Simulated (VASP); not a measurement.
# Tl (Fd-3m) in VASP: further runs

The runs below take Tl through relaxation of cell and atoms, with LDA.

All numbers are computed with VASP 6.6.1; they aren't measurements. Logs are shortened: lines on timing, memory, paths and dates and some standing lists are left out, and cuts for length are marked.

### Step 1. The cell of the first run

It takes space group Fd-3m (No. 227, cubic). The conventional cell has a = 6.485 Å, b = 6.485 Å, c = 6.485 Å, α = 90.00°, β = 90.00°, γ = 90.00°. Within 3.7 Å of Tl (site symmetry -43m) lie 4 Tl at 2.81 Å.

This isn't the form of Tl at room conditions, which is hcp.

### Step 2. Relaxation of cell and atoms, LDA

The input, INCAR:

```
SYSTEM = Tl
PREC = Accurate ; ENCUT = 600
EDIFF = 1E-6 ; ISMEAR = -1
SIGMA = 0.05 ; LREAL = .FALSE.
LASPH = .TRUE. ; NELM = 80
ALGO = Normal ; ISIF = 3
LWAVE = .FALSE. ; LCHARG = .FALSE.
IBRION = 2 ; NSW = 60
EDIFFG = -0.005
```

The input, KPOINTS:

```
Automatic mesh
0
G
  11 11 11
  0 0 0
```

The input, POSCAR:

```
Tl
1.0
    0.0000000000      3.2423092312      3.2423092312
    3.2423092312      0.0000000000      3.2423092312
    3.2423092312      3.2423092312      0.0000000000
Tl
2
Direct
   -0.1250000000     -0.1250000000     -0.1250000000
    0.1250000000      0.1250000000      0.1250000000
```

Potentials or basis: VASP PAW LDA potentials, release 64 (Tl_d).

Started as:

```bash
$ cat potpaw_LDA.64/Tl_d/POTCAR > POTCAR
$ mpirun -np 1 vasp_std > vasp.out
```

OUTCAR:

```text
SYSTEM = Tl
   PREC = Accurate
   ENCUT = 600
   EDIFF = 1E-6
   ISMEAR = -1
   LREAL = .FALSE.
   LASPH = .TRUE.
   NELM = 80
   ISIF = 3
   IBRION = 2
   NSW = 60
   EDIFFG = -0.005

 ion  position               nearest neighbor table
   1  0.875  0.875  0.875-   2 2.81   2 2.81   2 2.81   2 2.81
   2  0.125  0.125  0.125-   1 2.81   1 2.81   1 2.81   1 2.81

  LATTYP: Found a face centered cubic cell.
 ALAT       =     6.4846184624

  Lattice vectors:

 A1 = (   0.0000000000,   3.2423092312,   3.2423092312)
 A2 = (   3.2423092312,   0.0000000000,   3.2423092312)
 A3 = (   3.2423092312,   3.2423092312,   0.0000000000)

Analysis of symmetry for initial positions (statically):
=====================================================================
 Subroutine PRICEL returns:
 Original cell was already a primitive cell.

 Routine SETGRP: Setting up the symmetry group for a
 face centered cubic supercell.

 Subroutine GETGRP returns: Found 48 space group operations
 (whereof 12 operations were pure point group operations)
 out of a pool of 48 trial point group operations.

The static configuration has the point symmetry D_3d.
 The point group associated with its full space group is O_h .

Analysis of symmetry for dynamics (positions and initial velocities):
=====================================================================
 Subroutine PRICEL returns:
 Original cell was already a primitive cell.

 Routine SETGRP: Setting up the symmetry group for a
 face centered cubic supercell.

 Subroutine GETGRP returns: Found 48 space group operations
 (whereof 12 operations were pure point group operations)
 out of a pool of 48 trial point group operations.

The dynamic configuration has the point symmetry D_3d.
 The point group associated with its full space group is O_h .

 Subroutine INISYM returns: Found 48 space group operations
 (whereof 12 operations are pure point group operations),
 and found     1 'primitive' translations

----------------------------------------------------------------------------------------

                                     Primitive cell

  volume of cell :      68.1700

  direct lattice vectors                    reciprocal lattice vectors
     0.000000000  3.242309231  3.242309231    -0.154211077  0.154211077  0.154211077
     3.242309231  0.000000000  3.242309231     0.154211077 -0.154211077  0.154211077
     3.242309231  3.242309231  0.000000000     0.154211077  0.154211077 -0.154211077

  length of vectors
     4.585317688  4.585317688  4.585317688     0.267101421  0.267101421  0.267101421

  position of ions in fractional coordinates (direct lattice)
     0.875000000  0.875000000  0.875000000
     0.125000000  0.125000000  0.125000000

  ion indices of the primitive-cell ions
   primitive index   ion index
                 1           1
                 2           2

----------------------------------------------------------------------------------------

 KPOINTS: Automatic mesh

Automatic generation of k-mesh.
 Grid dimensions read from file:
 generate k-points for:   11   11   11

 Generating k-lattice:

  Cartesian coordinates                     Fractional coordinates (reciprocal lattice)
    -0.014019189  0.014019189  0.014019189     0.090909091  0.000000000  0.000000000
     0.014019189 -0.014019189  0.014019189     0.000000000  0.090909091  0.000000000
     0.014019189  0.014019189 -0.014019189     0.000000000  0.000000000  0.090909091

  Length of vectors
     0.024281947  0.024281947  0.024281947

  Shift w.r.t. Gamma in fractional coordinates (k-lattice)
     0.000000000  0.000000000  0.000000000

 Subroutine IBZKPT returns following result:
 ===========================================

 Found     56 irreducible k-points:

 Following reciprocal coordinates:
            Coordinates               Weight
  0.000000  0.000000  0.000000      1.000000
  0.090909  0.000000  0.000000      8.000000
  0.181818  0.000000  0.000000      8.000000
  0.272727  0.000000  0.000000      8.000000
  0.363636  0.000000  0.000000      8.000000
  0.454545  0.000000  0.000000      8.000000
[... 16 lines left out ...]
 -0.272727  0.181818  0.000000     24.000000
 -0.181818  0.181818  0.000000     12.000000
 [... further k-points ...]
   k-points           NKPTS =     56   k-points in BZ     NKDIM =     56   number of bands    NBANDS=     17
   number of dos      NEDOS =    301   number of ions     NIONS =      2
   total plane-waves  NPLWV =  64000
   dimension x,y,z NGX =    40 NGY =   40 NGZ =   40
   dimension x,y,z NGXF=    80 NGYF=   80 NGZF=   80
   ions per type =               2
   NGX,Y,Z   is equivalent  to a cutoff of  14.50, 14.50, 14.50 a.u.
   NGXF,Y,Z  is equivalent  to a cutoff of  29.00, 29.00, 29.00 a.u.
 SYSTEM =  Tl
   PREC   = accura    normal or accurate (medium, high low for compatibility)
   ISTART =      0    job   : 0-new  1-cont  2-samecut
   ICHARG =      2    charge: 1-file 2-atom 10-const
   ISPIN  =      1    spin polarized calculation?
   LNONCOLLINEAR =      F non collinear calculations
   LSORBIT =      F    spin-orbit coupling
   LASPH  =      T    aspherical Exc in radial PAW
   ENCUT  =  600.0 eV  44.10 Ry    6.64 a.u.   9.16  9.16  9.16*2*pi/ulx,y,z
   NELM   =     80;   NELMIN=  2; NELMDL= -5     # of ELM steps
   EDIFF  = 0.1E-05   stopping-criterion for ELM
   LREAL  =      F    real-space projection
   EDIFFG = -.5E-02   stopping-criterion for IOM
   NSW    =     60    number of steps for IOM
   IBRION =      2    ionic relax: 0-MD 1-quasi-New 2-CG
   NFREE  =      1    steps in history (QN), initial steepest desc. (CG)
   ISIF   =      3    stress and relaxation
   ISYM   =      2    0-nonsym 1-usesym 2-fastsym
   POTIM  = 0.5000    time-step for ionic-motion
   TEBEG  =    0.0;   TEEND  =   0.0 temperature during run
   PSTRESS=    0.0 pullay stress
   NELECT =      26.0000    total number of electrons
   NUPDOWN=      -1.0000    fix difference up-down
   EMIN   =  10.00;   EMAX   =-10.00  energy-range for DOS
   EFERMI =   0.00;   METHOD = LEGACY
   ISMEAR =    -1;   SIGMA  =   0.05  broadening in eV -4-tet -1-fermi 0-gaus
   EFERMI_NEDOS =   21; number of points for ismear=-14 and -15
   IALGO  =     38    algorithm
   IMIX   =      4    mixing-type and parameters
     AMIX     =   0.40;   BMIX     =  1.00
     AMIX_MAG =   1.60;   BMIX_MAG =  1.00
  volume/ion in A,a.u.               =      34.09       230.02
  Fermi-wavevector in a.u.,A,eV,Ry     =   1.187230  2.243539 19.177616  1.409515
  Thomas-Fermi vector in A             =   2.323386
   LORBIT       =      0    0 simple, 1 ext, 2 COOP (PROOUT), +10 PAW based schemes
   GGA     = CA    functional components
   LHFCALC =     F    Hartree Fock is set to
   AEXX    =    0.0000 exact exchange contribution
   IVDW    =     0    specifies the selected vdW correction
   LEPSILON=     F    determine dielectric tensor
   LRPA    =     F    only Hartree local field effects (RPA)
 conjugate gradient relaxation of ions
 non-spin polarized calculation
  energy-cutoff  :      600.00
  volume of cell :       68.17
 maximum number of plane-waves:      2289
 NGX is ok and might be reduce to    40

--------------------------------------- Ionic step        1  -------------------------------------------

 number of electron      26.0000001 magnetization

 Free energy of the ion-electron system (eV)
  ---------------------------------------------------
  ext. energy  EPLUGINS =         0.00000000
  ---------------------------------------------------
  free energy    TOTEN  =        -4.88396739 eV

  energy without entropy =       -4.87349046  energy(sigma->0) =       -4.87872893

------------------------ aborting loop because EDIFF is reached ----------------------------------------

  FORCE on cell =-STRESS in cart. coord.  units (eV):
  Direction    XX          YY          ZZ          XY          YZ          ZX
  --------------------------------------------------------------------------------------
  -------------------------------------------------------------------------------------
  Total        1.6199717      1.6199717      1.6199717     -0.0000000     -0.0000000      0.0000000
  in kB       38.0736681     38.0736681     38.0736681     -0.0000000     -0.0000000      0.0000000
  external PRESSURE =      38.0736681 kB  Pullay stress =       0.0000000 kB

 VOLUME and BASIS-vectors are now :
 -----------------------------------------------------------------------------
  energy-cutoff  :      600.00
  volume of cell :       68.17
      direct lattice vectors                 reciprocal lattice vectors
     0.000000000  3.242309231  3.242309231    -0.154211077  0.154211077  0.154211077
     3.242309231  0.000000000  3.242309231     0.154211077 -0.154211077  0.154211077
     3.242309231  3.242309231  0.000000000     0.154211077  0.154211077 -0.154211077
[... 73 lines left out ...]
 POSITION                                       TOTAL-FORCE (eV/Angst)
 -----------------------------------------------------------------------------------
      5.90156      5.90156      5.90156         0.000000      0.000000      0.000000
      0.84308      0.84308      0.84308        -0.000000     -0.000000     -0.000000
 -----------------------------------------------------------------------------------
    total drift:                                0.000000      0.000000     -0.000000

  FREE ENERGIE OF THE ION-ELECTRON SYSTEM (eV)
  ---------------------------------------------------
  free  energy   TOTEN  =        -4.9747626090 eV

  energy  without entropy=       -4.9618070663  energy(sigma->0) =       -4.96828484

--------------------------------------- Ionic step        4  -------------------------------------------

 number of electron      26.0000000 magnetization

 Free energy of the ion-electron system (eV)
  ---------------------------------------------------
  ext. energy  EPLUGINS =         0.00000000
  ---------------------------------------------------
  free energy    TOTEN  =        -4.97477408 eV

  energy without entropy =       -4.96186284  energy(sigma->0) =       -4.96831846

 E-fermi :   3.4599     XC(G=0):  -8.8545

 val. band max:        3.4451052603   @ k =   0.3636   0.1818   0.0000
 cond. band min:       3.4644846532   @ k =   0.3636   0.1818   0.0909
 fundamental gap:      0.0193793930
 Fermi energy:         3.4598835359

 k-point     1 :       0.0000    0.0000    0.0000
  band No.  band energies     occupation
      1      -8.4845      2.00000
      2      -8.4845      2.00000
      3      -8.4845      2.00000
      4      -8.3862      2.00000
      5      -8.3862      2.00000
      6      -7.6691      2.00000
[... 9 lines left out ...]
     16       7.7789      0.00000
     17       7.7789      0.00000
[... 441 lines left out ...]
 k-point    24 :      -0.1818    0.1818    0.0000
  band No.  band energies     occupation
      1      -8.5795      2.00000
      2      -8.5590      2.00000
      3      -8.4473      2.00000
      4      -8.2873      2.00000
      5      -8.2049      2.00000
      6      -7.8483      2.00000
[... 9 lines left out ...]
     16       8.5779      0.00000
     17       8.7371      0.00000

 [... further k-points ...]
[... 5 lines left out ...]
  --------------------------------------------------------------------------------------
  -------------------------------------------------------------------------------------
  Total        0.0026342      0.0026342      0.0026342      0.0000000      0.0000000      0.0000000
  in kB        0.0550941      0.0550941      0.0550941      0.0000000      0.0000000      0.0000000
  external PRESSURE =       0.0550941 kB  Pullay stress =       0.0000000 kB

 VOLUME and BASIS-vectors are now :
 -----------------------------------------------------------------------------
  energy-cutoff  :      600.00
  volume of cell :       76.60
      direct lattice vectors                 reciprocal lattice vectors
    -0.000000000  3.370870494  3.370870494    -0.148329638  0.148329638  0.148329638
     3.370870494  0.000000000  3.370870494     0.148329638 -0.148329638  0.148329638
     3.370870494  3.370870494 -0.000000000     0.148329638  0.148329638 -0.148329638

 POSITION                                       TOTAL-FORCE (eV/Angst)
 -----------------------------------------------------------------------------------
      5.89902      5.89902      5.89902         0.000000     -0.000000      0.000000
      0.84272      0.84272      0.84272        -0.000000      0.000000     -0.000000
 -----------------------------------------------------------------------------------
    total drift:                                0.000000      0.000000     -0.000000

  FREE ENERGIE OF THE ION-ELECTRON SYSTEM (eV)
  ---------------------------------------------------
  free  energy   TOTEN  =        -4.9747740773 eV

  energy  without entropy=       -4.9618628365  energy(sigma->0) =       -4.96831846

 reached required accuracy - stopping structural energy minimisation
```

Run time: 3.2 min. Hardware: 1 thread of Intel Xeon Platinum 8259CL at 2.50GHz (Skylake/Cascade Lake), shared host; peak memory 0.23 GiB.

What came out:

| Property | Result |
| --- | --- |
| Free energy | -4.9748 eV |
| Relaxed volume | 38.30 Å³/atom |
| Relaxed cell | a = 4.767 Å, b = 4.767 Å, c = 4.767 Å, α = 60.00°, β = 60.00°, γ = 60.00° |
| Space group after relaxing (to 0.1 Å) | Fd-3m (No. 227) |
| Energy gained by relaxing | 45.4 meV/atom |
| Ionic steps | 4 |
| Pressure after relaxing | 0.0 GPa |
| Band gap on the k mesh | zero (bands 13 and 14 overlap by 3.38 eV) |

Step by step:
| step | energy change (eV) | largest force (eV/Å) | pressure (GPa) | volume (Å³) |
| --- | --- | --- | --- | --- |
| 1 | 0.0000 | 0.0000 | 3.81 | 68.17 |
| 2 | -0.0908 | 0.0000 | 0.07 | 76.48 |
| 3 | -0.0908 | 0.0000 | -0.04 | 76.70 |
| 4 | -0.0908 | 0.0000 | 0.01 | 76.60 |

Final structure:
```yaml
crystal:
  lattice:
    - [0.00000, 3.37087, 3.37087]
    - [3.37087, 0.00000, 3.37087]
    - [3.37087, 3.37087, 0.00000]
  atoms:
    - { symbol: Tl, position: [0.87500, 0.87500, 0.87500] }
    - { symbol: Tl, position: [0.12500, 0.12500, 0.12500] }
```

Levels at points of the mesh, in eV from the Fermi level:
```
           k point  band 10  band 11  band 12  band 13  band 14  band 15  band 16  band 17
(0.00, 0.00, 0.00)   -11.00    -9.26    -0.30     2.64     2.64     2.64     4.32     4.32
```

Caveat: spin-orbit coupling is left out, which moves the levels of the heavy elements.

### Step 3. Relaxation of cell and atoms, LDA

This run uses another cell than the first one, of 38.26 Å³/atom.

The input, INCAR:

```
PREC = Accurate
ENCUT = 600
EDIFF = 1E-7
ISMEAR = -1
SIGMA = 0.05
LREAL = False
LASPH = True
NELM = 100
ALGO = Normal
ISIF = 3
LWAVE = False
LCHARG = False
GGA = CA
IBRION = 2
NSW = 45
EDIFFG = -0.005
```

The input, KPOINTS:

```
regular mesh
0
Gamma
  11 11 11
```

The input, POSCAR:

```
Tl
1.0
    0.0000000000      3.3697060896      3.3697060896
    3.3697060896      0.0000000000      3.3697060896
    3.3697060896      3.3697060896      0.0000000000
Tl
2
Direct
   -0.1250000000     -0.1250000000     -0.1250000000
    0.1250000000      0.1250000000      0.1250000000
```

Potentials or basis: VASP PAW LDA potentials, release 64 (Tl_d).

Started as:

```bash
$ cat potpaw_LDA.64/Tl_d/POTCAR > POTCAR
$ mpirun -np 1 vasp_std > vasp.out
```

It took 1.8 min on 1 thread of Intel Xeon Platinum 8259CL at 2.50GHz (Skylake/Cascade Lake), shared host; peak memory 0.23 GiB.

The run converged. Its results:

* Free energy: -4.9768 eV
* Relaxed volume: 38.33 Å³/atom
* Relaxed cell: a = 4.768 Å, b = 4.768 Å, c = 4.768 Å, α = 60.00°, β = 60.00°, γ = 60.00°
* Space group after relaxing (to 0.1 Å): Fd-3m (No. 227)
* Energy gained by relaxing: 0.0 meV/atom
* Ionic steps: 2
* Pressure after relaxing: 0.0 GPa
* Band gap on the k mesh: zero (bands 13 and 14 overlap by 3.37 eV)

Final structure:
```cif
data_structure
_symmetry_space_group_name_H-M 'P 1'
_symmetry_Int_Tables_number 1
_cell_length_a 4.7684
_cell_length_b 4.7684
_cell_length_c 4.7684
_cell_angle_alpha 60.000
_cell_angle_beta 60.000
_cell_angle_gamma 60.000
_cell_volume 76.67
loop_
_atom_site_label
_atom_site_type_symbol
_atom_site_fract_x
_atom_site_fract_y
_atom_site_fract_z
_atom_site_occupancy
Tl1 Tl 0.87500 0.87500 0.87500 1
Tl2 Tl 0.12500 0.12500 0.12500 1
```

Levels at points of the mesh, in eV from the Fermi level:
```
           k point  band 9  band 10  band 11  band 12  band 13  band 14  band 15  band 16  band 17
(0.00, 0.00, 0.00)  -11.00   -11.00    -9.26    -0.30     2.64     2.64     2.64     4.32     4.32
```

Caveat: spin-orbit coupling is left out, which moves the levels of the heavy elements.
